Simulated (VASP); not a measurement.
# Co (Fd-3m) in VASP: notebook, part 2 of 3

VASP 6.6.1.

## (3) Single point, r2SCAN (15.43 Å³/atom)

This run uses another cell than the first one, of 15.43 Å³/atom.

The input, POSCAR:

```
Co
1.0
    0.0000000000      2.4897929094      2.4897929094
    2.4897929094      0.0000000000      2.4897929094
    2.4897929094      2.4897929094      0.0000000000
Co
2
Direct
    0.1250000000      0.1250000000      0.1250000000
    0.8750000000      0.8750000000      0.8750000000
```

The input, INCAR.step1:

```
SYSTEM = Co
ALGO     = Normal         ! electronic algorithm
EDIFF    = 1E-4           ! SCF threshold, eV
ENCUT    = 520            ! plane-wave cutoff, eV
GGA      = PE             ! functional
ISMEAR   = -1             ! smearing method
LASPH    = .TRUE.         ! aspherical terms in the spheres
LCHARG   = .FALSE.        ! write CHGCAR
LREAL    = .FALSE.        ! projectors in reciprocal space
LWAVE    = .TRUE.         ! write WAVECAR
NBANDS   = 16             ! bands
NELM     = 80             ! most SCF steps
PREC     = Accurate       ! precision mode
SIGMA    = 0.1            ! smearing width, eV
```

The input, INCAR.step2:

```
SYSTEM = Co
ALGO     = Normal         ! electronic algorithm
EDIFF    = 1E-6           ! SCF threshold, eV
ENCUT    = 520            ! plane-wave cutoff, eV
ISIF     = 2              ! what is computed and relaxed
ISMEAR   = -1             ! smearing method
ISTART   = 1            
LASPH    = .TRUE.         ! aspherical terms in the spheres
LCHARG   = .FALSE.        ! write CHGCAR
LMIXTAU  = .TRUE.       
LREAL    = .FALSE.        ! projectors in reciprocal space
LWAVE    = .FALSE.        ! write WAVECAR
METAGGA  = R2SCAN         ! meta-GGA
NBANDS   = 16             ! bands
NELM     = 80             ! most SCF steps
PREC     = Accurate       ! precision mode
SIGMA    = 0.1            ! smearing width, eV
```

The input, KPOINTS:

```
k-points
0
G
  13 13 13
  0 0 0
```

Potentials or basis: VASP PAW PBE potentials, release 64 (Co).

The run is started by

```
$ cat potpaw_PBE.64/Co/POTCAR > POTCAR
$ cp INCAR.step1 INCAR
$ mpirun -np 1 vasp_std > vasp.out
$ cp INCAR.step2 INCAR
$ mpirun -np 1 vasp_std > vasp.out
```

OUTCAR:

```text
SYSTEM = Co
   EDIFF = 1E-6
   ENCUT = 520
   ISIF = 2
   ISMEAR = -1
   ISTART = 1
   LASPH = .TRUE.
   LREAL = .FALSE.
   METAGGA = R2SCAN
   NELM = 80
   PREC = Accurate

 ion  position               nearest neighbor table
   1  0.125  0.125  0.125-   2 2.16   2 2.16   2 2.16   2 2.16
   2  0.875  0.875  0.875-   1 2.16   1 2.16   1 2.16   1 2.16

  LATTYP: Found a face centered cubic cell.
 ALAT       =     4.9795858188

  Lattice vectors:

 A1 = (   0.0000000000,   2.4897929094,   2.4897929094)
 A2 = (   2.4897929094,   0.0000000000,   2.4897929094)
 A3 = (   2.4897929094,   2.4897929094,   0.0000000000)

Analysis of symmetry for initial positions (statically):
=====================================================================
 Subroutine PRICEL returns:
 Original cell was already a primitive cell.

 Routine SETGRP: Setting up the symmetry group for a
 face centered cubic supercell.

 Subroutine GETGRP returns: Found 48 space group operations
 (whereof 12 operations were pure point group operations)
 out of a pool of 48 trial point group operations.

The static configuration has the point symmetry D_3d.
 The point group associated with its full space group is O_h .

Analysis of symmetry for dynamics (positions and initial velocities):
=====================================================================
 Subroutine PRICEL returns:
 Original cell was already a primitive cell.

 Routine SETGRP: Setting up the symmetry group for a
 face centered cubic supercell.

 Subroutine GETGRP returns: Found 48 space group operations
 (whereof 12 operations were pure point group operations)
 out of a pool of 48 trial point group operations.

The dynamic configuration has the point symmetry D_3d.
 The point group associated with its full space group is O_h .

 Subroutine INISYM returns: Found 48 space group operations
 (whereof 12 operations are pure point group operations),
[... 113 lines left out ...]
   IALGO  =     38    algorithm
   IMIX   =      4    mixing-type and parameters
     AMIX     =   0.40;   BMIX     =  1.00
     AMIX_MAG =   1.60;   BMIX_MAG =  1.00
  volume/ion in A,a.u.               =      15.43       104.16
  Fermi-wavevector in a.u.,A,eV,Ry     =   1.367705  2.584588 25.451290  1.870617
  Thomas-Fermi vector in A             =   2.493734
   LORBIT       =      0    0 simple, 1 ext, 2 COOP (PROOUT), +10 PAW based schemes
   METAGGA = R2SCAN    functional components
   LHFCALC =     F    Hartree Fock is set to
   AEXX    =    0.0000 exact exchange contribution
   IVDW    =     0    specifies the selected vdW correction
   LEPSILON=     F    determine dielectric tensor
   LRPA    =     F    only Hartree local field effects (RPA)
 non-spin polarized calculation
  energy-cutoff  :      520.00
  volume of cell :       30.87
 maximum number of plane-waves:       869
 NGX is ok and might be reduce to    28
   NGX = 13   NGY = 13   NGZ = 13

 number of electron      18.0000008 magnetization

 Free energy of the ion-electron system (eV)
  ---------------------------------------------------
  ext. energy  EPLUGINS =         0.00000000
  ---------------------------------------------------
  free energy    TOTEN  =       -23.09468713 eV

  energy without entropy =      -22.94648549  energy(sigma->0) =      -23.02058631

 E-fermi :   5.7971     XC(G=0): -11.8966

 val. band max:        5.7902115227   @ k =   0.3077   0.1538   0.0769
 cond. band min:       5.8017560978   @ k =  -0.3846   0.2308   0.0769
 fundamental gap:      0.0115445751
 Fermi energy:         5.7970643882

 k-point     1 :       0.0000    0.0000    0.0000
  band No.  band energies     occupation
      1      -1.1200      2.00000
      2       2.7937      2.00000
      3       2.7937      2.00000
      4       2.9349      2.00000
      5       2.9349      2.00000
      6       2.9349      2.00000
[... 433 lines left out ...]
      3       2.9440      2.00000
      4       2.9867      2.00000
      5       3.2159      2.00000
      6       3.4647      2.00000
[... 8 lines left out ...]
     15      17.4383      0.00000
     16      22.0453      0.00000

 [... further k-points ...]

------------------------ aborting loop because EDIFF is reached ----------------------------------------

  FORCE on cell =-STRESS in cart. coord.  units (eV):
  Direction    XX          YY          ZZ          XY          YZ          ZX
  --------------------------------------------------------------------------------------
  -------------------------------------------------------------------------------------
  Total       -1.8503833     -1.8503833     -1.8503833     -0.0000000     -0.0000000      0.0000000
  in kB      -96.0401030    -96.0401030    -96.0401030     -0.0000000     -0.0000000      0.0000000
  external PRESSURE =     -96.0401030 kB  Pullay stress =       0.0000000 kB

 VOLUME and BASIS-vectors are now :
 -----------------------------------------------------------------------------
  energy-cutoff  :      520.00
  volume of cell :       30.87
      direct lattice vectors                 reciprocal lattice vectors
     0.000000000  2.489792909  2.489792909    -0.200819915  0.200819915  0.200819915
     2.489792909  0.000000000  2.489792909     0.200819915 -0.200819915  0.200819915
     2.489792909  2.489792909  0.000000000     0.200819915  0.200819915 -0.200819915

 POSITION                                       TOTAL-FORCE (eV/Angst)
 -----------------------------------------------------------------------------------
      0.62245      0.62245      0.62245        -0.000000     -0.000000      0.000000
      4.35714      4.35714      4.35714         0.000000      0.000000     -0.000000
 -----------------------------------------------------------------------------------
    total drift:                                0.000000      0.000000     -0.000000

  FREE ENERGIE OF THE ION-ELECTRON SYSTEM (eV)
  ---------------------------------------------------
  free  energy   TOTEN  =       -23.0946871262 eV

  energy  without entropy=      -22.9464854870  energy(sigma->0) =      -23.02058631
```

Run time: 86 s. Hardware: 1 thread of AMD EPYC 9R45 (Zen 5), shared host; peak memory 0.15 GiB.

What came out:

- Free energy: -23.0947 eV
- Pressure: -9.6 GPa
- Band gap on the k mesh: zero (bands 9 and 10 overlap by 0.78 eV)

Levels at points of the mesh, in eV from the Fermi level:
```tsv
k point	band 7	band 8	band 9	band 10	band 11	band 12
(0.00, 0.00, 0.00)	-0.98	-0.98	-0.98	0.23	0.23	13.39
```

Caveat: the cell stands under tension; the PAW data sets were made with another functional, which shifts forces and pressure a little; the run has no spin polarisation. Spin polarisation is off, so any magnetic state and its effect on volume and gap are missing.

## (4) Single point, r2SCAN (16.01 Å³/atom)

This run uses another cell than the first one, of 16.01 Å³/atom.

The input, POSCAR:

```
Co
1.0
    0.0000000000      2.5201592304      2.5201592304
    2.5201592304      0.0000000000      2.5201592304
    2.5201592304      2.5201592304      0.0000000000
Co
2
Direct
    0.1250000000      0.1250000000      0.1250000000
    0.8750000000      0.8750000000      0.8750000000
```

The input, INCAR.step1:

```
SYSTEM = Co
  ALGO = Normal
  EDIFF = 1E-4
  ENCUT = 520
  GGA = PE
  ISMEAR = -1
  LASPH = .True.
  LCHARG = .False.
  LREAL = .False.
  LWAVE = .True.
  NBANDS = 16
  NELM = 100
  PREC = Accurate
  SIGMA = 0.1
```

The input, INCAR.step2:

```
SYSTEM = Co
  ALGO = Normal
  EDIFF = 1E-7
  ENCUT = 520
  ISIF = 2
  ISMEAR = -1
  ISTART = 1
  LASPH = .True.
  LCHARG = .True.
  LELF = .True.
  LMIXTAU = .True.
  LREAL = .False.
  LVHAR = .True.
  LWAVE = .False.
  METAGGA = R2SCAN
  NBANDS = 16
  NELM = 100
  PREC = Accurate
  SIGMA = 0.1
```

The input, KPOINTS:

```
k-points
0
Gamma
  13 13 13
  0 0 0
```

Potentials or basis: VASP PAW PBE potentials, release 64 (Co).

The run is started by

```
$ cat potpaw_PBE.64/Co/POTCAR > POTCAR
$ cp INCAR.step1 INCAR
$ mpirun -np 1 vasp_std > vasp.out
$ cp INCAR.step2 INCAR
$ mpirun -np 1 vasp_std > vasp.out
```

OUTCAR:

```text
SYSTEM = Co
   EDIFF = 1E-7
   ENCUT = 520
   ISIF = 2
   ISMEAR = -1
   ISTART = 1
   LASPH = .True.
   LREAL = .False.
   METAGGA = R2SCAN
   NELM = 100
   PREC = Accurate

 ion  position               nearest neighbor table
   1  0.125  0.125  0.125-   2 2.18   2 2.18   2 2.18   2 2.18
   2  0.875  0.875  0.875-   1 2.18   1 2.18   1 2.18   1 2.18

  LATTYP: Found a face centered cubic cell.
 ALAT       =     5.0403184608

  Lattice vectors:

 A1 = (   0.0000000000,   2.5201592304,   2.5201592304)
 A2 = (   2.5201592304,   0.0000000000,   2.5201592304)
 A3 = (   2.5201592304,   2.5201592304,   0.0000000000)

Analysis of symmetry for initial positions (statically):
=====================================================================
 Subroutine PRICEL returns:
 Original cell was already a primitive cell.

 Routine SETGRP: Setting up the symmetry group for a
 face centered cubic supercell.

 Subroutine GETGRP returns: Found 48 space group operations
 (whereof 12 operations were pure point group operations)
 out of a pool of 48 trial point group operations.

The static configuration has the point symmetry D_3d.
 The point group associated with its full space group is O_h .

[... 163 lines left out ...]
 cond. band min:       5.4128577742   @ k =  -0.1538   0.1538   0.0000
 fundamental gap:      0.0138694898
 Fermi energy:         5.4033921703

 k-point     1 :       0.0000    0.0000    0.0000
  band No.  band energies     occupation
      1      -1.3175      2.00000
      2       2.5473      2.00000
      3       2.5473      2.00000
      4       2.6687      2.00000
      5       2.6687      2.00000
      6       2.6688      2.00000
[... 433 lines left out ...]
      3       2.6828      2.00000
      4       2.7180      2.00000
      5       2.9498      2.00000
      6       3.1696      2.00000
[... 8 lines left out ...]
     15      16.8263      0.00000
     16      21.3007      0.00000

 [... further k-points ...]

------------------------ aborting loop because EDIFF is reached ----------------------------------------

  FORCE on cell =-STRESS in cart. coord.  units (eV):
  Direction    XX          YY          ZZ          XY          YZ          ZX
  --------------------------------------------------------------------------------------
  -------------------------------------------------------------------------------------
  Total       -2.5866056     -2.5866056     -2.5866056      0.0000000      0.0000000     -0.0000000
  in kB     -129.4573944   -129.4573944   -129.4573944      0.0000000      0.0000000     -0.0000000
  external PRESSURE =    -129.4573944 kB  Pullay stress =       0.0000000 kB

 VOLUME and BASIS-vectors are now :
 -----------------------------------------------------------------------------
  energy-cutoff  :      520.00
  volume of cell :       32.01
      direct lattice vectors                 reciprocal lattice vectors
     0.000000000  2.520159230  2.520159230    -0.198400162  0.198400162  0.198400162
     2.520159230  0.000000000  2.520159230     0.198400162 -0.198400162  0.198400162
     2.520159230  2.520159230  0.000000000     0.198400162  0.198400162 -0.198400162

 POSITION                                       TOTAL-FORCE (eV/Angst)
 -----------------------------------------------------------------------------------
      0.63004      0.63004      0.63004        -0.000000     -0.000000     -0.000000
      4.41028      4.41028      4.41028         0.000000      0.000000      0.000000
 -----------------------------------------------------------------------------------
    total drift:                                0.000000      0.000000     -0.000000

  FREE ENERGIE OF THE ION-ELECTRON SYSTEM (eV)
  ---------------------------------------------------
  free  energy   TOTEN  =       -23.0134875774 eV

  energy  without entropy=      -22.8575298499  energy(sigma->0) =      -22.93550871
```

OSZICAR.step1:

```text
N       E                     dE             d eps       ncg     rms          rms(c)
DAV:   1     0.812140012899E+02    0.81214E+02   -0.82108E+03  2688   0.136E+03
DAV:   2    -0.108121812472E+02   -0.92026E+02   -0.83272E+02  2712   0.228E+02
DAV:   3    -0.130837747084E+02   -0.22716E+01   -0.22230E+01  3232   0.508E+01
DAV:   4    -0.131179531734E+02   -0.34178E-01   -0.34171E-01  3776   0.497E+00
DAV:   5    -0.131182296942E+02   -0.27652E-03   -0.27651E-03  3296   0.456E-01    0.112E+01
DAV:   6    -0.124493444601E+02    0.66889E+00   -0.15783E+01  3064   0.703E+01    0.829E+00
DAV:   7    -0.114161092763E+02    0.10332E+01   -0.41752E+00  3144   0.328E+01    0.140E+00
DAV:   8    -0.114025604682E+02    0.13549E-01   -0.29751E-02  3200   0.182E+00    0.627E-01
DAV:   9    -0.113991338357E+02    0.34266E-02   -0.56372E-03  3832   0.108E+00    0.125E-01
DAV:  10    -0.113990209154E+02    0.11292E-03   -0.36906E-04  2760   0.289E-01    0.345E-02
DAV:  11    -0.113990175613E+02    0.33541E-05   -0.10221E-05  1416   0.470E-02
   1 F= -.11399018E+02 E0= -.11318958E+02  d E =-.160120E+00
```

Run time: 1.9 min. Hardware: 1 thread of AMD EPYC 9R45 (Zen 5), shared host; peak memory 0.16 GiB.

Results:

| Item | Value |
| --- | --- |
| Free energy | -23.0135 eV |
| Pressure | -12.9 GPa |
| Band gap on the k mesh | zero (bands 9 and 10 overlap by 0.73 eV) |

Caveat: the cell stands under tension; the PAW data sets were made with another functional, which shifts forces and pressure a little; the run has no spin polarisation. Spin polarisation is off, so any magnetic state and its effect on volume and gap are missing.

[end of part 2 of 3]

The gap in the log of VASP goes by the Fermi energy; the results here count the filled bands.